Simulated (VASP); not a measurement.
# K2As3 (P-3m1) in VASP: a series of runs, part 2 of 2

VASP 6.6.1.

### 3 Single point, PBE

This run uses another cell than the first one, of 30.70 Å³/atom.

Input file INCAR:

```
SYSTEM = K2As3
  ALGO = Normal
  EDIFF = 1E-7
  ENCUT = 520
  GGA = PE
  ISIF = 2
  ISMEAR = 0
  LASPH = .True.
  LCHARG = .True.
  LELF = .True.
  LREAL = .False.
  LVHAR = .True.
  LWAVE = .False.
  NBANDS = 24
  NELM = 100
  PREC = Accurate
  SIGMA = 0.1
```

Input file KPOINTS:

```
k-points
0
Gamma
  6 6 4
  0 0 0
```

Input file POSCAR:

```
K2As3
1.0
    3.9260721028      0.0000000000      0.0000000000
   -1.9630360514      3.4000781781      0.0000000000
    0.0000000000      0.0000000000     11.4979184407
K As
2 3
Direct
    0.3333333333      0.6666666667      0.2094158706
    0.6666666667      0.3333333333      0.7905841294
    0.0000000000      0.0000000000      0.0000000000
    0.3333333333      0.6666666667      0.5502181799
    0.6666666667      0.3333333333      0.4497818201
```

Potentials or basis: VASP PAW PBE potentials, release 64 (K_sv, As).

Started as:

```sh
$ cat potpaw_PBE.64/K_sv/POTCAR potpaw_PBE.64/As/POTCAR > POTCAR
$ mpirun -np 1 vasp_std > vasp.out
```

OUTCAR:

```text
SYSTEM = K2As3
   EDIFF = 1E-7
   ENCUT = 520
   GGA = PE
   ISIF = 2
   ISMEAR = 0
   LASPH = .True.
   LREAL = .False.
   NELM = 100
   PREC = Accurate

 ion  position               nearest neighbor table
   1  0.333  0.667  0.209-   3 3.31   3 3.31   3 3.31
   2  0.667  0.333  0.791-   3 3.31   3 3.31   3 3.31
   3  0.000  0.000  0.000-   1 3.31   2 3.31   1 3.31   2 3.31   2 3.31   1 3.31
   4  0.333  0.667  0.550-   5 2.54   5 2.54   5 2.54
   5  0.667  0.333  0.450-   4 2.54   4 2.54   4 2.54

  LATTYP: Found a hexagonal cell.
 ALAT       =     3.9260721028
 C/A-ratio  =     2.9286060316

  Lattice vectors:

 A1 = (   3.9260721028,   0.0000000000,   0.0000000000)
 A2 = (  -1.9630360514,   3.4000781781,   0.0000000000)
 A3 = (   0.0000000000,   0.0000000000,  11.4979184407)

Analysis of symmetry for initial positions (statically):
=====================================================================
 Subroutine PRICEL returns:
 Original cell was already a primitive cell.

 Routine SETGRP: Setting up the symmetry group for a
 hexagonal supercell.

 Subroutine GETGRP returns: Found 12 space group operations
 (whereof 12 operations were pure point group operations)
 out of a pool of 24 trial point group operations.

The static configuration has the point symmetry D_3d.

Analysis of symmetry for dynamics (positions and initial velocities):
=====================================================================
 Subroutine PRICEL returns:
 Original cell was already a primitive cell.

 Routine SETGRP: Setting up the symmetry group for a
 hexagonal supercell.

 Subroutine GETGRP returns: Found 12 space group operations
 (whereof 12 operations were pure point group operations)
 out of a pool of 24 trial point group operations.

The dynamic configuration has the point symmetry D_3d.
[... 120 lines left out ...]
   EFERMI_NEDOS =   21; number of points for ismear=-14 and -15
   IALGO  =     38    algorithm
   IMIX   =      4    mixing-type and parameters
     AMIX     =   0.40;   BMIX     =  1.00
     AMIX_MAG =   1.60;   BMIX_MAG =  1.00
  volume/ion in A,a.u.               =      30.70       207.15
  Fermi-wavevector in a.u.,A,eV,Ry     =   0.980748  1.853345 13.086985  0.961866
  Thomas-Fermi vector in A             =   2.111702
   LORBIT       =      0    0 simple, 1 ext, 2 COOP (PROOUT), +10 PAW based schemes
   GGA     = PE    functional components
   LHFCALC =     F    Hartree Fock is set to
   AEXX    =    0.0000 exact exchange contribution
   IVDW    =     0    specifies the selected vdW correction
   LEPSILON=     F    determine dielectric tensor
   LRPA    =     F    only Hartree local field effects (RPA)
 non-spin polarized calculation
 Gauss-broadening in eV      SIGMA  =   0.10
  energy-cutoff  :      520.00
  volume of cell :      153.49
 maximum number of plane-waves:      4170
 NGX is ok and might be reduce to    30

 number of electron      33.0000002 magnetization

 Free energy of the ion-electron system (eV)
  ---------------------------------------------------
  ext. energy  EPLUGINS =         0.00000000
  ---------------------------------------------------
  free energy    TOTEN  =       -16.56664408 eV

  energy without entropy =      -16.54646244  energy(sigma->0) =      -16.55655326

 E-fermi :   2.0580     XC(G=0):  -8.2326

 val. band max:        2.0384392804   @ k =   0.1667  -0.0000   0.5000
 cond. band min:       2.0677398650   @ k =   0.1667  -0.0000   0.0000
 fundamental gap:      0.0293005846
 Fermi energy:         2.0580308365

 k-point     1 :       0.0000    0.0000    0.0000
  band No.  band energies     occupation
      1     -28.5837      2.00000
      2     -28.5831      2.00000
      3     -12.3108      2.00000
      4     -12.0857      2.00000
      5     -11.9869      2.00000
      6     -11.9869      2.00000
[... 637 lines left out ...]
     23       6.6876      0.00000
     24       6.9030      0.00000

------------------------ aborting loop because EDIFF is reached ----------------------------------------

  FORCE on cell =-STRESS in cart. coord.  units (eV):
  Direction    XX          YY          ZZ          XY          YZ          ZX
  --------------------------------------------------------------------------------------
  -------------------------------------------------------------------------------------
  Total        0.0587146      0.0587146      0.3179059      0.0000000     -0.0000000      0.0000000
  in kB        0.6129006      0.6129006      3.3185072      0.0000000     -0.0000000      0.0000000
  external PRESSURE =       1.5147694 kB  Pullay stress =       0.0000000 kB

 VOLUME and BASIS-vectors are now :
 -----------------------------------------------------------------------------
  energy-cutoff  :      520.00
  volume of cell :      153.49
      direct lattice vectors                 reciprocal lattice vectors
     3.926072103  0.000000000  0.000000000     0.254707497  0.147055442  0.000000000
    -1.963036051  3.400078178  0.000000000     0.000000000  0.294110884  0.000000000
     0.000000000  0.000000000 11.497918441     0.000000000  0.000000000  0.086972264

 POSITION                                       TOTAL-FORCE (eV/Angst)
 -----------------------------------------------------------------------------------
     -0.00000      2.26672      2.40785        -0.000000      0.000000      0.007252
      1.96304      1.13336      9.09007         0.000000     -0.000000     -0.007252
      0.00000      0.00000      0.00000         0.000000      0.000000      0.000000
     -0.00000      2.26672      6.32636         0.000000      0.000000      0.034023
      1.96304      1.13336      5.17155         0.000000     -0.000000     -0.034023
 -----------------------------------------------------------------------------------
    total drift:                                0.000000      0.000000      0.000000

  FREE ENERGIE OF THE ION-ELECTRON SYSTEM (eV)
  ---------------------------------------------------
  free  energy   TOTEN  =       -16.5666440850 eV

  energy  without entropy=      -16.5464624448  energy(sigma->0) =      -16.55655326
```

Wall time 2.1 min (1 thread of Intel Xeon Platinum 8259CL at 2.50GHz (Skylake/Cascade Lake), shared host); peak memory 0.3 GiB.

Results:

| Property | Result |
| --- | --- |
| Free energy | -16.5666 eV |
| Pressure | 0.2 GPa |
| Largest force | 0.034 eV/Å |
| Band gap on the k mesh | zero (an odd number of electrons rules out a gap without spin polarisation) |

Forces in eV/Å, atoms in the order of the input:
```
K    0.000  0.000  0.007
K    0.000  0.000 -0.007
As   0.000  0.000  0.000
As   0.000  0.000  0.034
As   0.000  0.000 -0.034
```

Stress tensor (GPa, compression positive):
```
0.06 0.00 0.00
0.00 0.06 0.00
0.00 0.00 0.33
```

Levels at points of the mesh, in eV from the Fermi level:
| k point | band 14 | band 15 | band 16 | band 17 | band 18 | band 19 | band 20 | band 21 |
| --- | --- | --- | --- | --- | --- | --- | --- | --- |
| (0.00, 0.00, 0.00) | -1.82 | -1.59 | -0.92 | 1.45 | 1.45 | 1.58 | 1.58 | 2.44 |
| (0.50, 0.00, 0.00) | -2.67 | -2.03 | -0.55 | -0.15 | 0.68 | 1.82 | 2.82 | 3.01 |
| (0.00, 0.00, 0.50) | -2.14 | -1.25 | -0.80 | 1.49 | 1.49 | 1.53 | 1.53 | 1.76 |
| (0.50, 0.00, 0.50) | -2.66 | -2.02 | -0.52 | -0.15 | 0.68 | 1.54 | 2.84 | 3.83 |

Caveat: an odd number of electrons without spin polarisation forces a metal; a magnetic or distorted state may lie lower.

### 4 Single point, PBE

This run uses another cell than the first one, of 31.28 Å³/atom.

Input file INCAR:

```
SYSTEM = K2As3
  PREC = Accurate
  ENCUT = 520
  EDIFF = 1E-6
  ISMEAR = 0
  SIGMA = 0.1
  LREAL = .False.
  LASPH = .True.
  NELM = 100
  ALGO = Normal
  ISIF = 2
  LWAVE = .False.
  LCHARG = .False.
  GGA = PE
  NBANDS = 24
```

Input file KPOINTS:

```
Automatic mesh
0
Gamma
  12 12 4
  0 0 0
```

Input file POSCAR:

```
K2As3
1.0
    3.9583049431      0.0000000000      0.0000000000
   -1.9791524715      3.4279926366      0.0000000000
    0.0000000000      0.0000000000     11.5251140389
K As
2 3
Direct
    0.3333333333      0.6666666667      0.2084556819
    0.6666666667      0.3333333333      0.7915443181
    0.0000000000      0.0000000000      0.0000000000
    0.3333333333      0.6666666667      0.5494367222
    0.6666666667      0.3333333333      0.4505632778
```

Started as:

```sh
$ cat potpaw_PBE.64/K_sv/POTCAR potpaw_PBE.64/As/POTCAR > POTCAR
$ mpirun -np 1 vasp_std > vasp.out
```

It took 4.9 min on 1 thread of Intel Xeon Platinum 8259CL at 2.50GHz (Skylake/Cascade Lake), shared host; peak memory 0.41 GiB.

The run converged. Its results:

* Free energy: -16.5272 eV
* Pressure: 0.1 GPa
* Largest force: 0.031 eV/Å
* Band gap on the k mesh: zero (an odd number of electrons rules out a gap without spin polarisation)

Forces in eV/Å, atoms in the order of the input:
```
K    0.000  0.000  0.004
K    0.000  0.000 -0.004
As   0.000  0.000  0.000
As   0.000  0.000  0.031
As   0.000  0.000 -0.031
```

Levels at points of the mesh, in eV from the Fermi level:
```tsv
k point	band 13	band 14	band 15	band 16	band 17	band 18	band 19	band 20
(0.00, 0.00, 0.00)	-2.45	-1.98	-1.66	-1.15	1.25	1.25	1.38	1.38
(0.50, 0.00, 0.00)	-3.82	-2.75	-2.12	-0.68	-0.34	0.52	1.72	2.67
(0.00, 0.00, 0.50)	-2.45	-2.22	-1.52	-0.89	1.29	1.29	1.33	1.33
(0.50, 0.00, 0.50)	-3.82	-2.75	-2.11	-0.65	-0.34	0.51	1.44	2.68
```

Caveat: an odd number of electrons without spin polarisation forces a metal; a magnetic or distorted state may lie lower.

### 5 Relaxation of cell and atoms, PBE

Input file INCAR:

```
PREC = Accurate ; ENCUT = 600
EDIFF = 1E-6 ; ISMEAR = 0
SIGMA = 0.1 ; LREAL = False
LASPH = True ; NELM = 80
ALGO = Normal ; ISIF = 3
LWAVE = False ; LCHARG = False
GGA = PE ; IBRION = 2
NSW = 90 ; EDIFFG = -0.04
```

Input file KPOINTS:

```
regular mesh
0
Gamma
  6 6 4
```

Input file POSCAR:

```
K2As3
1.0
    4.6177653564      0.0000000000      0.0000000000
   -2.3088826782      3.9991021073      0.0000000000
    0.0000000000      0.0000000000      7.1844928006
K As
2 3
Direct
    0.3333333333      0.6666666667      0.2450000000
    0.6666666667      0.3333333333      0.7550000000
    0.0000000000      0.0000000000      0.0000000000
    0.3333333333      0.6666666667      0.6450000000
    0.6666666667      0.3333333333      0.3550000000
```

Started as:

```sh
$ cat potpaw_PBE.64/K_sv/POTCAR potpaw_PBE.64/As/POTCAR > POTCAR
$ mpirun -np 1 vasp_std > vasp.out
```

It took 51 min on 1 thread of Intel Xeon Platinum 8259CL at 2.50GHz (Skylake/Cascade Lake), shared host; peak memory 0.36 GiB.

Results (log left out):

```
Free energy                           : -16.2178 eV
Relaxed volume                        : 33.35 Å³/atom
Relaxed cell                          : a = 3.894 Å, b = 3.894 Å, c = 12.698 Å, α = 90.00°, β = 90.00°, γ = 120.00°
Space group after relaxing (to 0.1 Å) : P-3m1 (No. 164)
Pressure after relaxing               : 0.0 GPa
Largest force after relaxing          : 0.022 eV/Å
Band gap on the k mesh                : zero (an odd number of electrons rules out a gap without spin polarisation)
```

Forces on the atoms (eV/Å):
```
K    0.000  0.000  0.022
K    0.000  0.000 -0.022
As   0.000  0.000  0.000
As   0.000  0.000 -0.011
As   0.000  0.000  0.011
```

Final structure:
```xyz
5
Lattice="3.8941 0.0000 0.0000 -1.9471 3.3724 0.0000 0.0000 0.0000 12.6981" Properties=species:S:1:pos:R:3 pbc="T T T"
K     0.0000    2.2483    2.3249
K     1.9471    1.1241   10.3732
As    0.0000    0.0000    0.0000
As    0.0000    2.2483    5.7417
As    1.9471    1.1241    6.9563
```

Levels at points of the mesh, in eV from the Fermi level:
```tsv
k point	band 14	band 15	band 16	band 17	band 18	band 19
(0.00, 0.00, 0.00)	-2.05	-1.80	-0.91	1.44	1.44	1.57
(0.50, 0.00, 0.00)	-2.69	-2.17	-0.77	0.00	0.57	1.48
(0.00, 0.00, 0.50)	-2.09	-1.30	-1.11	1.02	1.44	1.44
(0.50, 0.00, 0.50)	-2.66	-2.21	-0.77	0.04	0.57	1.45
```

Caveat: the volume moved by over 15 % at a fixed basis, so the end points are rough; an odd number of electrons without spin polarisation forces a metal; a magnetic or distorted state may lie lower.

### 6 Relaxation of cell and atoms, PBE

This run uses another cell than the first one, of 30.70 Å³/atom.

Input file INCAR:

```
SYSTEM = K2As3
  PREC = Accurate
  ENCUT = 600
  EDIFF = 1E-6
  ISMEAR = 0
  SIGMA = 0.1
  LREAL = .False.
  LASPH = .True.
  NELM = 100
  ALGO = Normal
  ISIF = 3
  LWAVE = .False.
  LCHARG = .False.
  GGA = PE
  IBRION = 2
  NSW = 100
  EDIFFG = -0.01
```

Input file KPOINTS:

```
regular mesh
0
Gamma
  12 12 4
  0 0 0
```

Input file POSCAR:

```
K2As3
1.0
    3.9260721028      0.0000000000      0.0000000000
   -1.9630360514      3.4000781781      0.0000000000
    0.0000000000      0.0000000000     11.4979184407
K As
2 3
Direct
    0.3333333333      0.6666666667      0.2094158706
    0.6666666667      0.3333333333      0.7905841294
    0.0000000000      0.0000000000      0.0000000000
    0.3333333333      0.6666666667      0.5502181799
    0.6666666667      0.3333333333      0.4497818201
```

Potentials or basis: VASP PAW PBE potentials, release 64 (K_sv, As).

Started as:

```sh
$ cat potpaw_PBE.64/K_sv/POTCAR potpaw_PBE.64/As/POTCAR > POTCAR
$ mpirun -np 1 vasp_std > vasp.out
```

Run time: 23 min. Hardware: 1 thread of Intel Xeon Platinum 8259CL at 2.50GHz (Skylake/Cascade Lake), shared host; peak memory 0.49 GiB.

The run converged. Its results:

```yaml
Free_energy: -16.5275 eV
Relaxed_volume: 31.36 Å³/atom
Relaxed_cell: a = 3.963 Å, b = 3.963 Å, c = 11.529 Å, α = 90.00°, β = 90.00°, γ = 120.00°
Space_group_after_relaxing_to_0.1_Å: P-3m1 (No. 164)
Energy_gained_by_relaxing: 1.0 meV/atom
Ionic_steps: 11
Pressure_after_relaxing: 0.0 GPa
Largest_force_after_relaxing: 0.006 eV/Å
Band_gap_on_the_k_mesh: zero (an odd number of electrons rules out a gap without spin polarisation)
```

Forces in eV/Å, atoms in the order of the input:
```
K    0.000  0.000 -0.006
K    0.000  0.000  0.006
As   0.000  0.000  0.000
As   0.000  0.000  0.001
As   0.000  0.000 -0.001
```

The path:
```tsv
step	energy change (eV)	largest force (eV/Å)	pressure (GPa)	volume (Å³)
1	0.0000	0.0204	0.45	153.49
2	-0.0031	0.0805	0.09	155.39
3	-0.0033	0.1039	0.01	155.84
4	-0.0043	0.0526	0.00	156.35
5	-0.0047	0.0151	-0.02	156.97
6	-0.0047	0.0159	-0.03	156.92
7	-0.0046	0.0168	-0.04	156.82
8	-0.0047	0.0167	-0.01	156.87
9	-0.0047	0.0163	-0.01	156.90
10	-0.0047	0.0126	-0.01	156.86
11	-0.0048	0.0059	0.01	156.80
```

Final structure:
```
K As
1.0
     3.96296    0.00000    0.00000
    -1.98148    3.43202    0.00000
     0.00000    0.00000   11.52892
K As
2 3
Cartesian
  0.0000 2.2880 2.4068
  1.9815 1.1440 9.1221
  3.9630 0.0000 0.0000
  0.0000 2.2880 6.3349
  1.9815 1.1440 5.1940
```

Levels at points of the mesh, in eV from the Fermi level:
```csv
k point,band 14,band 15,band 16,band 17,band 18,band 19
"(0.00, 0.00, 0.00)",-1.98,-1.66,-1.15,1.24,1.24,1.38
"(0.50, 0.00, 0.00)",-2.75,-2.11,-0.67,-0.33,0.51,1.72
"(0.00, 0.00, 0.50)",-2.22,-1.52,-0.89,1.29,1.29,1.33
"(0.50, 0.00, 0.50)",-2.74,-2.09,-0.65,-0.33,0.51,1.44
```

Caveat: an odd number of electrons without spin polarisation forces a metal; a magnetic or distorted state may lie lower.

### 7 The runs side by side

```tsv
task	cell	k mesh	cutoff (eV)	gap on the mesh (eV)	pressure (GPa)	relaxed volume (Å³/atom)	largest force (eV/Å)
single point	a = 4.618, b = 4.618, c = 7.184 Å, angles 90.0, 90.0, 120.0°, 5 atoms, atomic positions A	6 × 6 × 4	520	none	7.0	-	1.87
single point	a = 3.926, b = 3.926, c = 11.498 Å, angles 90.0, 90.0, 120.0°, 5 atoms, atomic positions B	6 × 6 × 4	520	none	0.2	-	0.03
single point	a = 3.958, b = 3.958, c = 11.525 Å, angles 90.0, 90.0, 120.0°, 5 atoms, atomic positions C	12 × 12 × 4	520	none	0.1	-	0.03
relaxation of cell and atoms	relaxed from a = 4.618, b = 4.618, c = 7.184 Å, angles 90.0, 90.0, 120.0°, 5 atoms, atomic positions A	6 × 6 × 4	600	none	0.0	33.35	0.02
relaxation of cell and atoms	relaxed from a = 3.926, b = 3.926, c = 11.498 Å, angles 90.0, 90.0, 120.0°, 5 atoms, atomic positions B	12 × 12 × 4	600	none	0.0	31.36	0.01
```

Alike in all rows: level PBE; potentials or basis VASP PAW PBE potentials, release 64 (K_sv, As); no spin polarisation; smearing gaussian 0.1 eV.

Caveats: an odd number of electrons without spin polarisation forces a metal; a magnetic or distorted state may lie lower; the stress differs along the axes, from 1 to 10 GPa (at least some runs); the volume moved by over 15 % at a fixed basis, so the end points are rough (at least some runs).

Total energies depend on the potentials used, so only differences within one code and one set of settings carry meaning.

The gap in the log of VASP goes by the Fermi energy; the results here count the filled bands.